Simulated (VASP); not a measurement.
# ZnO (P6_3mc) in VASP: single point with PBE

Aim: the single point of ZnO with PBE.

Everything below comes from runs of VASP 6.6.1. Logs are shortened: lines on timing, memory, paths and dates and some standing lists are left out, and cuts for length are marked.

## Step 1: The cell of the first run

Symmetry: P6_3mc, No. 186, hexagonal system. Conventional cell: a = 3.280 Å, b = 3.280 Å, c = 5.294 Å, α = 90.00°, β = 90.00°, γ = 120.00°. Zn (site symmetry 3m) has 4 O at 2.00 to 2.01 Å within 2.6 Å. Within 2.6 Å of O (site symmetry 3m) lie 4 Zn at 2.00 to 2.01 Å.

## Step 2: Single point, PBE

INCAR reads:

```
SYSTEM = ZnO
PREC     = Accurate       ! precision mode
ENCUT    = 600            ! plane-wave cutoff, eV
EDIFF    = 1E-6           ! SCF threshold, eV
ISMEAR   = 0              ! smearing method
SIGMA    = 0.01           ! smearing width, eV
LREAL    = Auto         
LASPH    = .TRUE.         ! aspherical terms in the spheres
NELM     = 120            ! most SCF steps
ALGO     = Normal         ! electronic algorithm
ISIF     = 2              ! what is computed and relaxed
LWAVE    = .FALSE.        ! write WAVECAR
LCHARG   = .FALSE.        ! write CHGCAR
GGA      = PE             ! functional
NBANDS   = 166            ! bands
GGA_COMPAT= .FALSE.
```

KPOINTS reads:

```
regular mesh
0
G
  1 1 1
  0 0 0
```

POSCAR reads:

```
ZnO
1.0
    6.5598299503      0.0000000000      0.0000000000
   -3.2799149752      5.6809793815      0.0000000000
    0.0000000000      0.0000000000     10.5880969846
Zn O
16 16
Direct
    0.3333333334      0.1666666666      0.2503066030
    0.1666666666      0.3333333334      0.0003066030
    0.3333333334      0.1666666666      0.7503066031
    0.1666666666      0.3333333334      0.5003066030
    0.3333333334      0.6666666666      0.2503066030
    0.1666666666      0.8333333333      0.0003066030
    0.3333333334      0.6666666666      0.7503066031
    0.1666666666      0.8333333333      0.5003066030
    0.8333333333      0.1666666666      0.2503066030
    0.6666666666      0.3333333334      0.0003066030
    0.8333333333      0.1666666666      0.7503066031
    0.6666666666      0.3333333334      0.5003066030
    0.8333333333      0.6666666666      0.2503066030
    0.6666666666      0.8333333333      0.0003066030
    0.8333333333      0.6666666666      0.7503066031
    0.6666666666      0.8333333333      0.5003066030
    0.3333333334      0.1666666666      0.4398483970
    0.1666666666      0.3333333334      0.1898483970
    0.3333333334      0.1666666666      0.9398483970
    0.1666666666      0.3333333334      0.6898483970
    0.3333333334      0.6666666666      0.4398483970
    0.1666666666      0.8333333333      0.1898483970
    0.3333333334      0.6666666666      0.9398483970
    0.1666666666      0.8333333333      0.6898483970
    0.8333333333      0.1666666666      0.4398483970
    0.6666666666      0.3333333334      0.1898483970
    0.8333333333      0.1666666666      0.9398483970
    0.6666666666      0.3333333334      0.6898483970
    0.8333333333      0.6666666666      0.4398483970
    0.6666666666      0.8333333333      0.1898483970
    0.8333333333      0.6666666666      0.9398483970
    0.6666666666      0.8333333333      0.6898483970
```

Potentials or basis: VASP PAW PBE potentials, release 64 (Zn, O).

Launch:

```
cat potpaw_PBE.64/Zn/POTCAR potpaw_PBE.64/O/POTCAR > POTCAR
mpirun -np 1 vasp_gam > vasp.out
```

OUTCAR:

```text
SYSTEM = ZnO
   PREC = Accurate
   ENCUT = 600
   EDIFF = 1E-6
   ISMEAR = 0
   LREAL = Auto
   LASPH = .TRUE.
   NELM = 120
   ISIF = 2
   GGA = PE

 ion  position               nearest neighbor table
   1  0.333  0.167  0.250-  26 2.00  22 2.00  18 2.00  17 2.01
   2  0.167  0.333  0.000-  23 2.00  27 2.00  19 2.00  18 2.01
   3  0.333  0.167  0.750-  28 2.00  24 2.00  20 2.00  19 2.01
   4  0.167  0.333  0.500-  21 2.00  25 2.00  17 2.00  20 2.01
   5  0.333  0.667  0.250-  30 2.00  18 2.00  22 2.00  21 2.01
   6  0.167  0.833  0.000-  31 2.00  19 2.00  23 2.00  22 2.01
[... 24 lines left out ...]
  31  0.833  0.667  0.940-  10 2.00   6 2.00  14 2.00  15 2.01
  32  0.667  0.833  0.690-   7 2.00  11 2.00  15 2.00  16 2.01

  LATTYP: Found a hexagonal cell.
 ALAT       =     6.5598299503
 C/A-ratio  =     1.6140810150

  Lattice vectors:

 A1 = (   6.5598299503,   0.0000000000,   0.0000000000)
 A2 = (  -3.2799149752,   5.6809793815,   0.0000000000)
 A3 = (   0.0000000000,   0.0000000000,  10.5880969846)

Analysis of symmetry for initial positions (statically):
=====================================================================
 Subroutine PRICEL returns following result:

  LATTYP: Found a hexagonal cell.
 ALAT       =     3.2799149752
 C/A-ratio  =     1.6140810150

  Lattice vectors:

 A1 = (   3.2799149752,   0.0000000000,   0.0000000000)
 A2 = (  -1.6399574879,   2.8404896913,   0.0000000000)
 A3 = (   0.0000000000,   0.0000000000,   5.2940484923)

   8 primitive cells build up your supercell.

 Routine SETGRP: Setting up the symmetry group for a
 hexagonal supercell.

 Subroutine GETGRP returns: Found 12 space group operations
 (whereof  6 operations were pure point group operations)
 out of a pool of 24 trial point group operations.

The static configuration has the point symmetry C_3v.
 The point group associated with its full space group is C_6v.

Analysis of symmetry for dynamics (positions and initial velocities):
=====================================================================
 Subroutine PRICEL returns following result:

  LATTYP: Found a hexagonal cell.
 ALAT       =     3.2799149752
 C/A-ratio  =     1.6140810150

  Lattice vectors:

 A1 = (   3.2799149752,   0.0000000000,   0.0000000000)
 A2 = (  -1.6399574879,   2.8404896913,   0.0000000000)
 A3 = (   0.0000000000,   0.0000000000,   5.2940484923)

   8 primitive cells build up your supercell.

 Routine SETGRP: Setting up the symmetry group for a
 hexagonal supercell.

 Subroutine GETGRP returns: Found 12 space group operations
 (whereof  6 operations were pure point group operations)
 out of a pool of 24 trial point group operations.

The dynamic configuration has the point symmetry C_3v.
 The point group associated with its full space group is C_6v.

 Subroutine INISYM returns: Found 12 space group operations
 (whereof  6 operations are pure point group operations),
 and found     8 'primitive' translations

----------------------------------------------------------------------------------------

                                     Primitive cell

  volume of cell :      49.3223

  direct lattice vectors                    reciprocal lattice vectors
     3.279914975  0.000000000  0.000000000     0.304885952  0.176025987  0.000000000
    -1.639957488  2.840489691  0.000000000     0.000000000  0.352051973  0.000000000
     0.000000000  0.000000000  5.294048492     0.000000000  0.000000000  0.188891356

  length of vectors
     3.279914975  3.279914976  5.294048492     0.352051973  0.352051973  0.188891356

  position of ions in fractional coordinates (direct lattice)
     0.666666667  0.333333333  0.500613206
     0.333333333  0.666666667  0.000613206
     0.666666667  0.333333333  0.879696794
     0.333333333  0.666666667  0.379696794

  ion indices of the primitive-cell ions
   primitive index   ion index
                 1           1
                 2           2
                 3          17
                 4          18

----------------------------------------------------------------------------------------

 KPOINTS: regular mesh

Automatic generation of k-mesh.
 Grid dimensions read from file:
 generate k-points for:    1    1    1

 Generating k-lattice:

  Cartesian coordinates                     Fractional coordinates (reciprocal lattice)
     0.152442976  0.088012993  0.000000000     1.000000000  0.000000000  0.000000000
     0.000000000  0.176025987  0.000000000     0.000000000  1.000000000  0.000000000
     0.000000000  0.000000000  0.094445678     0.000000000  0.000000000  1.000000000

  Length of vectors
     0.176025987  0.176025987  0.094445678

  Shift w.r.t. Gamma in fractional coordinates (k-lattice)
     0.000000000  0.000000000  0.000000000

 Subroutine IBZKPT returns following result:
 ===========================================

 Found      1 irreducible k-points:

 Following reciprocal coordinates:
            Coordinates               Weight
  0.000000  0.000000  0.000000      1.000000
   k-points           NKPTS =      1   k-points in BZ     NKDIM =      1   number of bands    NBANDS=    166
   number of dos      NEDOS =    301   number of ions     NIONS =     32
   total plane-waves  NPLWV = 262440
   dimension x,y,z NGX =    54 NGY =   54 NGZ =   90
   dimension x,y,z NGXF=   108 NGYF=  108 NGZF=  180
   ions per type =              16  16
   NGX,Y,Z   is equivalent  to a cutoff of  13.69, 13.69, 14.13 a.u.
   NGXF,Y,Z  is equivalent  to a cutoff of  27.37, 27.37, 28.26 a.u.
 SYSTEM =  ZnO
   PREC   = accura    normal or accurate (medium, high low for compatibility)
   ISTART =      0    job   : 0-new  1-cont  2-samecut
   ICHARG =      2    charge: 1-file 2-atom 10-const
   ISPIN  =      1    spin polarized calculation?
   LNONCOLLINEAR =      F non collinear calculations
   LSORBIT =      F    spin-orbit coupling
   LASPH  =      T    aspherical Exc in radial PAW
   ENCUT  =  600.0 eV  44.10 Ry    6.64 a.u.  13.10 13.10 21.15*2*pi/ulx,y,z
   NELM   =    120;   NELMIN=  2; NELMDL= -5     # of ELM steps
   EDIFF  = 0.1E-05   stopping-criterion for ELM
   LREAL  =      T    real-space projection
   EDIFFG = 0.1E-04   stopping-criterion for IOM
   NSW    =      0    number of steps for IOM
   IBRION =     -1    ionic relax: 0-MD 1-quasi-New 2-CG
   NFREE  =      0    steps in history (QN), initial steepest desc. (CG)
   ISIF   =      2    stress and relaxation
   ISYM   =      2    0-nonsym 1-usesym 2-fastsym
   POTIM  = 0.5000    time-step for ionic-motion
   TEBEG  =    0.0;   TEEND  =   0.0 temperature during run
   PSTRESS=    0.0 pullay stress
   NELECT =     288.0000    total number of electrons
   NUPDOWN=      -1.0000    fix difference up-down
   EMIN   =  10.00;   EMAX   =-10.00  energy-range for DOS
   EFERMI =   0.00;   METHOD = LEGACY
   ISMEAR =     0;   SIGMA  =   0.01  broadening in eV -4-tet -1-fermi 0-gaus
   EFERMI_NEDOS =   21; number of points for ismear=-14 and -15
   IALGO  =     38    algorithm
   IMIX   =      4    mixing-type and parameters
     AMIX     =   0.40;   BMIX     =  1.00
     AMIX_MAG =   1.60;   BMIX_MAG =  1.00
  volume/ion in A,a.u.               =      12.33        83.21
  Fermi-wavevector in a.u.,A,eV,Ry     =   1.473990  2.785436 29.560635  2.172645
  Thomas-Fermi vector in A             =   2.588816
   LORBIT       =      0    0 simple, 1 ext, 2 COOP (PROOUT), +10 PAW based schemes
   GGA     = PE    functional components
   LHFCALC =     F    Hartree Fock is set to
   AEXX    =    0.0000 exact exchange contribution
   IVDW    =     0    specifies the selected vdW correction
   LEPSILON=     F    determine dielectric tensor
   LRPA    =     F    only Hartree local field effects (RPA)
 non-spin polarized calculation
 Gauss-broadening in eV      SIGMA  =   0.01
  energy-cutoff  :      600.00
  volume of cell :      394.58
 maximum number of plane-waves:      6565
 NGX is ok and might be reduce to    54

 number of electron     288.0000234 magnetization

 Free energy of the ion-electron system (eV)
  ---------------------------------------------------
  ext. energy  EPLUGINS =         0.00000000
  ---------------------------------------------------
  free energy    TOTEN  =      -136.77869750 eV

  energy without entropy =     -136.77869750  energy(sigma->0) =     -136.77869750

 E-fermi :   1.1653     XC(G=0): -10.6659

 val. band max:        1.0962691124   @ k =   0.0000   0.0000   0.0000
 cond. band min:       1.7110732469   @ k =   0.0000   0.0000   0.0000
 fundamental gap:      0.6148041344
 Fermi energy:         1.1652816895

 k-point     1 :       0.0000    0.0000    0.0000
  band No.  band energies     occupation
      1     -16.6932      2.00000
      2     -16.3599      2.00000
      3     -16.3599      2.00000
      4     -16.0402      2.00000
      5     -16.0402      2.00000
      6     -16.0402      2.00000
[... 148 lines left out ...]
    155       6.6114      0.00000
    156       6.6114      0.00000
 [bands above 156 left out]

------------------------ aborting loop because EDIFF is reached ----------------------------------------

  FORCE on cell =-STRESS in cart. coord.  units (eV):
  Direction    XX          YY          ZZ          XY          YZ          ZX
  --------------------------------------------------------------------------------------
  -------------------------------------------------------------------------------------
  Total        9.7926969      9.7926969     -4.9486705     -0.0000000      0.0000000      0.0000000
  in kB       39.7630043     39.7630043    -20.0939544     -0.0000000      0.0000000      0.0000000
  external PRESSURE =      19.8106847 kB  Pullay stress =       0.0000000 kB

 VOLUME and BASIS-vectors are now :
 -----------------------------------------------------------------------------
  energy-cutoff  :      600.00
  volume of cell :      394.58
      direct lattice vectors                 reciprocal lattice vectors
     6.559829950  0.000000000  0.000000000     0.152442976  0.088012993  0.000000000
    -3.279914975  5.680979382  0.000000000     0.000000000  0.176025987  0.000000000
     0.000000000  0.000000000 10.588096985     0.000000000  0.000000000  0.094445678

 POSITION                                       TOTAL-FORCE (eV/Angst)
 -----------------------------------------------------------------------------------
      1.63996      0.94683      2.65027        -0.000000      0.000000      0.133162
     -0.00000      1.89366      0.00325        -0.000000      0.000000      0.133162
      1.63996      0.94683      7.94432         0.000000     -0.000000      0.133162
     -0.00000      1.89366      5.29729        -0.000000     -0.000000      0.133162
      0.00000      3.78732      2.65027         0.000000      0.000000      0.133162
     -1.63996      4.73415      0.00325         0.000000     -0.000000      0.133162
[... 24 lines left out ...]
      3.27991      3.78732      9.95121        -0.000000      0.000000     -0.133162
      1.63996      4.73415      7.30418         0.000000     -0.000000     -0.133162
 -----------------------------------------------------------------------------------
    total drift:                                0.000001      0.000004     -0.034893

  FREE ENERGIE OF THE ION-ELECTRON SYSTEM (eV)
  ---------------------------------------------------
  free  energy   TOTEN  =      -136.7786974983 eV

  energy  without entropy=     -136.7786974983  energy(sigma->0) =     -136.77869750
```

It took 2.9 min on 1 thread of Intel Xeon 8481C, shared host; peak memory 0.54 GiB.

Results:

* Free energy: -136.7787 eV
* Pressure: 2.0 GPa
* Largest force: 0.133 eV/Å
* Band gap on the k mesh: 0.61 eV

Forces on the atoms (eV/Å):
```
Zn   0.000  0.000  0.133
Zn   0.000  0.000  0.133
Zn   0.000  0.000  0.133
Zn   0.000  0.000  0.133
Zn   0.000  0.000  0.133
Zn   0.000  0.000  0.133
Zn   0.000  0.000  0.133
Zn   0.000  0.000  0.133
Zn   0.000  0.000  0.133
Zn   0.000  0.000  0.133
Zn   0.000  0.000  0.133
Zn   0.000  0.000  0.133
Zn   0.000  0.000  0.133
Zn   0.000  0.000  0.133
Zn   0.000  0.000  0.133
Zn   0.000  0.000  0.133
O    0.000  0.000 -0.133
O    0.000  0.000 -0.133
O    0.000  0.000 -0.133
O    0.000  0.000 -0.133
O    0.000  0.000 -0.133
O    0.000  0.000 -0.133
O    0.000  0.000 -0.133
O    0.000  0.000 -0.133
O    0.000  0.000 -0.133
O    0.000  0.000 -0.133
O    0.000  0.000 -0.133
O    0.000  0.000 -0.133
O    0.000  0.000 -0.133
O    0.000  0.000 -0.133
O    0.000  0.000 -0.133
O    0.000  0.000 -0.133
```

Stress tensor (GPa, compression positive):
```
 3.98  0.00  0.00
 0.00  3.98  0.00
 0.00  0.00 -2.01
```

Caveat: the k points lie up to 1.11 Å⁻¹ apart, too coarse for converged energies, forces and pressures; semilocal functionals underestimate gaps, and a narrow one can read as zero.
